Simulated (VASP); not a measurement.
# Al2Ru (Fddd) in VASP: single point with r2SCAN

Aim: the single point of Al2Ru with r2SCAN.

Everything below comes from runs of VASP 6.6.1. Logs are shortened: lines on timing, memory, paths and dates and some standing lists are left out, and cuts for length are marked.

### Step 1. The cell of the first run

It takes space group Fddd (No. 70, orthorhombic). Conventional cell: a = 4.707 Å, b = 7.979 Å, c = 8.344 Å, α = 90.00°, β = 90.00°, γ = 90.00°. Within 3.3 Å of Al (site symmetry 2) lie 5 Ru at 2.48 to 2.72 Å and 9 Al at 2.50 to 3.12 Å. Ru (site symmetry 222) has 10 Al at 2.48 to 2.72 Å and 4 Ru at 3.12 Å within 3.3 Å.

### Step 2. Single point, r2SCAN (strain +0.000 along x and y, -0.050 along z)

File POSCAR:

```
Al2Ru
1.0
    0.0000000000      3.9895070001      4.1718819299
    2.3533615954      0.0000000000      4.1718819299
    2.3533615954      3.9895070001      0.0000000000
Al Ru
4 2
Direct
    0.0790459565      0.4209540435      0.0790459565
    0.4209540435      0.0790459565      0.4209540435
    0.1709540435      0.8290459565      0.1709540435
    0.8290459565      0.1709540435      0.8290459565
    0.7500000000      0.7500000000      0.7500000000
    0.5000000000      0.5000000000      0.5000000000
```

File INCAR.step1:

```
SYSTEM = Al2Ru
PREC = Accurate
ENCUT = 520
ISMEAR = 0
SIGMA = 0.03
LREAL = .False.
LASPH = .True.
NELM = 100
NBANDS = 29
GGA = PE
ALGO = Normal
EDIFF = 1E-4
LWAVE = .True.
LCHARG = .False.
```

File INCAR.step2:

```
SYSTEM = Al2Ru
PREC = Accurate
ENCUT = 520
EDIFF = 1E-6
ISMEAR = 0
SIGMA = 0.03
LREAL = .False.
LASPH = .True.
NELM = 100
ALGO = Normal
ISIF = 2
LWAVE = .False.
LCHARG = .False.
METAGGA = R2SCAN
LMIXTAU = .True.
NBANDS = 29
ISTART = 1
```

File KPOINTS:

```
Automatic mesh
0
Gamma
  10 10 10
  0 0 0
```

Potentials or basis: VASP PAW PBE potentials, release 64 (Al, Ru_pv).

Run with:

```
$ cat potpaw_PBE.64/Al/POTCAR potpaw_PBE.64/Ru_pv/POTCAR > POTCAR
$ cp INCAR.step1 INCAR
$ mpirun -np 1 vasp_std > vasp.out
$ cp INCAR.step2 INCAR
$ mpirun -np 1 vasp_std > vasp.out
```

OUTCAR:

```text
SYSTEM = Al2Ru
   PREC = Accurate
   ENCUT = 520
   EDIFF = 1E-6
   ISMEAR = 0
   LREAL = .False.
   LASPH = .True.
   NELM = 100
   ISIF = 2
   METAGGA = R2SCAN
   ISTART = 1

 ion  position               nearest neighbor table
   1  0.079  0.421  0.079-   6 2.48   6 2.48   3 2.50   3 2.50   5 2.63   2 2.67   2 2.67   5 2.72
                             5 2.72   2 2.73   4 3.12   4 3.12   4 3.12   4 3.12
   2  0.421  0.079  0.421-   6 2.48   6 2.48   4 2.50   4 2.50   5 2.63   1 2.67   1 2.67   5 2.72
                             5 2.72   1 2.73   3 3.12   3 3.12   3 3.12   3 3.12
   3  0.171  0.829  0.171-   5 2.48   5 2.48   1 2.50   1 2.50   6 2.63   4 2.67   4 2.67   6 2.72
                             6 2.72   4 2.73   2 3.12   2 3.12   2 3.12   2 3.12
   4  0.829  0.171  0.829-   5 2.48   5 2.48   2 2.50   2 2.50   6 2.63   3 2.67   3 2.67   6 2.72
                             6 2.72   3 2.73   1 3.12   1 3.12   1 3.12   1 3.12
   5  0.750  0.750  0.750-   4 2.48   3 2.48   4 2.48   3 2.48   1 2.63   2 2.63   2 2.72   2 2.72
                             1 2.72   1 2.72   6 3.12   6 3.12   6 3.12   6 3.12
   6  0.500  0.500  0.500-   1 2.48   2 2.48   1 2.48   2 2.48   3 2.63   4 2.63   3 2.72   3 2.72
                             4 2.72   4 2.72   5 3.12   5 3.12   5 3.12   5 3.12

  LATTYP: Found a face centered orthorhombic cell.
 ALAT       =     4.7067231908
 B/A-ratio  =     1.6952375733
 C/A-ratio  =     1.7727330717

  Lattice vectors:

 A1 = (   0.0000000000,   3.9895070001,   4.1718819299)
 A2 = (   2.3533615954,   0.0000000000,   4.1718819299)
 A3 = (   2.3533615954,   3.9895070001,   0.0000000000)

Analysis of symmetry for initial positions (statically):
=====================================================================
 Subroutine PRICEL returns:
 Original cell was already a primitive cell.

 Routine SETGRP: Setting up the symmetry group for a
 face centered orthorhombic supercell.

 Subroutine GETGRP returns: Found  8 space group operations
 (whereof  4 operations were pure point group operations)
 out of a pool of  8 trial point group operations.

The static configuration has the point symmetry D_2 .
 The point group associated with its full space group is D_2h.

Analysis of symmetry for dynamics (positions and initial velocities):
=====================================================================
 Subroutine PRICEL returns:
 Original cell was already a primitive cell.

 Routine SETGRP: Setting up the symmetry group for a
 face centered orthorhombic supercell.

 Subroutine GETGRP returns: Found  8 space group operations
 (whereof  4 operations were pure point group operations)
 out of a pool of  8 trial point group operations.

[... 115 lines left out ...]
   ISIF   =      2    stress and relaxation
   ISYM   =      2    0-nonsym 1-usesym 2-fastsym
   POTIM  = 0.5000    time-step for ionic-motion
   TEBEG  =    0.0;   TEEND  =   0.0 temperature during run
   PSTRESS=    0.0 pullay stress
   NELECT =      40.0000    total number of electrons
   NUPDOWN=      -1.0000    fix difference up-down
   EMIN   =  10.00;   EMAX   =-10.00  energy-range for DOS
   EFERMI =   0.00;   METHOD = LEGACY
   ISMEAR =     0;   SIGMA  =   0.03  broadening in eV -4-tet -1-fermi 0-gaus
   EFERMI_NEDOS =   21; number of points for ismear=-14 and -15
   IALGO  =     38    algorithm
   IMIX   =      4    mixing-type and parameters
     AMIX     =   0.40;   BMIX     =  1.00
     AMIX_MAG =   1.60;   BMIX_MAG =  1.00
  volume/ion in A,a.u.               =      13.06        88.11
  Fermi-wavevector in a.u.,A,eV,Ry     =   1.308493  2.472694 23.295282  1.712155
  Thomas-Fermi vector in A             =   2.439156
   LORBIT       =      0    0 simple, 1 ext, 2 COOP (PROOUT), +10 PAW based schemes
   METAGGA = R2SCAN    functional components
   LHFCALC =     F    Hartree Fock is set to
   AEXX    =    0.0000 exact exchange contribution
   IVDW    =     0    specifies the selected vdW correction
   LEPSILON=     F    determine dielectric tensor
   LRPA    =     F    only Hartree local field effects (RPA)
 non-spin polarized calculation
 Gauss-broadening in eV      SIGMA  =   0.03
  energy-cutoff  :      520.00
  volume of cell :       78.34
 maximum number of plane-waves:      2144
 NGX is ok and might be reduce to    48

 number of electron      39.9999999 magnetization

 Free energy of the ion-electron system (eV)
  ---------------------------------------------------
  ext. energy  EPLUGINS =         0.00000000
  ---------------------------------------------------
  free energy    TOTEN  =       -82.17246008 eV

  energy without entropy =      -82.17246008  energy(sigma->0) =      -82.17246008

 E-fermi :  11.2122     XC(G=0): -13.0973

 val. band max:       11.0971741737   @ k =   0.0000   0.0000   0.0000
 cond. band min:      11.5810493319   @ k =   0.0000   0.4000   0.4000
 fundamental gap:      0.4838751582
 Fermi energy:        11.2122402488

 k-point     1 :       0.0000    0.0000    0.0000
  band No.  band energies     occupation
      1     -32.8472      2.00000
      2     -32.7488      2.00000
      3     -32.7324      2.00000
      4     -32.6941      2.00000
      5     -32.6771      2.00000
      6     -32.6469      2.00000
[... 757 lines left out ...]
     28      16.7915      0.00000
     29      18.2781      0.00000

 [... further k-points ...]

------------------------ aborting loop because EDIFF is reached ----------------------------------------

  FORCE on cell =-STRESS in cart. coord.  units (eV):
  Direction    XX          YY          ZZ          XY          YZ          ZX
  --------------------------------------------------------------------------------------
  -------------------------------------------------------------------------------------
  Total        3.0624484      2.4083497     11.9598300      0.0000000      0.0000000      0.0000000
  in kB       62.6339006     49.2561239    244.6052027      0.0000000      0.0000000      0.0000000
  external PRESSURE =     118.8317424 kB  Pullay stress =       0.0000000 kB

 VOLUME and BASIS-vectors are now :
 -----------------------------------------------------------------------------
  energy-cutoff  :      520.00
  volume of cell :       78.34
      direct lattice vectors                 reciprocal lattice vectors
     0.000000000  3.989507000  4.171881930    -0.212462038  0.125328769  0.119849988
     2.353361595  0.000000000  4.171881930     0.212462038 -0.125328769  0.119849988
     2.353361595  3.989507000  0.000000000     0.212462038  0.125328769 -0.119849988

 POSITION                                       TOTAL-FORCE (eV/Angst)
 -----------------------------------------------------------------------------------
      1.17668      0.63071      2.08594         0.000000     -0.076819      0.000000
      1.17668      3.35880      2.08594         0.000000      0.076819      0.000000
      2.35336      1.36404      4.17188         0.000000      0.076819     -0.000000
      2.35336      6.61497      4.17188         0.000000     -0.076819     -0.000000
      3.53004      5.98426      6.25782         0.000000     -0.000000      0.000000
      2.35336      3.98951      4.17188        -0.000000     -0.000000     -0.000000
 -----------------------------------------------------------------------------------
    total drift:                               -0.000000     -0.000000     -0.000000

  FREE ENERGIE OF THE ION-ELECTRON SYSTEM (eV)
  ---------------------------------------------------
  free  energy   TOTEN  =       -82.1724600813 eV

  energy  without entropy=      -82.1724600813  energy(sigma->0) =      -82.17246008
```

OSZICAR.step1:

```text
N       E                     dE             d eps       ncg     rms          rms(c)
DAV:   1     0.304415944769E+03    0.30442E+03   -0.21533E+04 10494   0.132E+03
DAV:   2    -0.281202144915E+02   -0.33254E+03   -0.32139E+03 10606   0.358E+02
DAV:   3    -0.386638015832E+02   -0.10544E+02   -0.10404E+02 12122   0.621E+01
DAV:   4    -0.387863047182E+02   -0.12250E+00   -0.12240E+00 11623   0.655E+00
DAV:   5    -0.387889253852E+02   -0.26207E-02   -0.26205E-02 12125   0.988E-01    0.195E+01
DAV:   6    -0.378497304215E+02    0.93919E+00   -0.12220E+01 11075   0.241E+01    0.513E+00
DAV:   7    -0.372971197213E+02    0.55261E+00   -0.28690E+00 10725   0.118E+01    0.424E+00
DAV:   8    -0.372119620114E+02    0.85158E-01   -0.17264E-01 11334   0.320E+00    0.541E-01
DAV:   9    -0.372092149935E+02    0.27470E-02   -0.59252E-03 12062   0.445E-01    0.332E-01
DAV:  10    -0.372089875581E+02    0.22744E-03   -0.18220E-03 11429   0.321E-01    0.100E-01
DAV:  11    -0.372089279074E+02    0.59651E-04   -0.41930E-04  9357   0.158E-01
   1 F= -.37208928E+02 E0= -.37208928E+02  d E =-.724468E-13
```

It took 15 min on 1 thread of Intel Xeon Platinum 8559C (Emerald Rapids), shared host; peak memory 0.47 GiB.

Results:

- Free energy: -82.1725 eV
- Pressure: 11.9 GPa
- Largest force: 0.077 eV/Å
- Band gap on the k mesh: 0.48 eV (least direct gap 1.42 eV)

Forces in eV/Å, atoms in the order of the input:
```
Al   0.000 -0.077  0.000
Al   0.000  0.077  0.000
Al   0.000  0.077  0.000
Al   0.000 -0.077  0.000
Ru   0.000  0.000  0.000
Ru   0.000  0.000  0.000
```

Levels at points of the mesh, in eV from the valence-band top:
| k point | band 17 | band 18 | band 19 | band 20 | band 21 | band 22 | band 23 | band 24 |
| --- | --- | --- | --- | --- | --- | --- | --- | --- |
| (0.00, 0.00, 0.00) | -2.15 | -1.35 | -1.07 | 0.00 | 2.31 | 2.73 | 2.88 | 2.93 |
| (0.50, 0.00, 0.00) | -2.16 | -2.07 | -0.97 | -0.72 | 0.70 | 1.20 | 2.33 | 3.96 |
| (0.50, 0.50, 0.00) | -1.47 | -1.47 | -1.36 | -1.36 | 2.47 | 2.47 | 3.04 | 3.04 |
| (0.50, 0.00, 0.50) | -2.19 | -2.19 | -1.31 | -1.31 | 2.39 | 2.39 | 3.60 | 3.60 |
| (0.00, 0.50, 0.50) | -2.59 | -2.59 | -1.08 | -1.08 | 0.69 | 0.69 | 5.41 | 5.41 |

Caveat: the cell differs from its parent crystal (strain +0.000 along x and y, -0.050 along z); the stress differs along the axes, from 5 to 24 GPa; the PAW data sets were made with another functional, which shifts forces and pressure a little. A k mesh can miss the band edges.
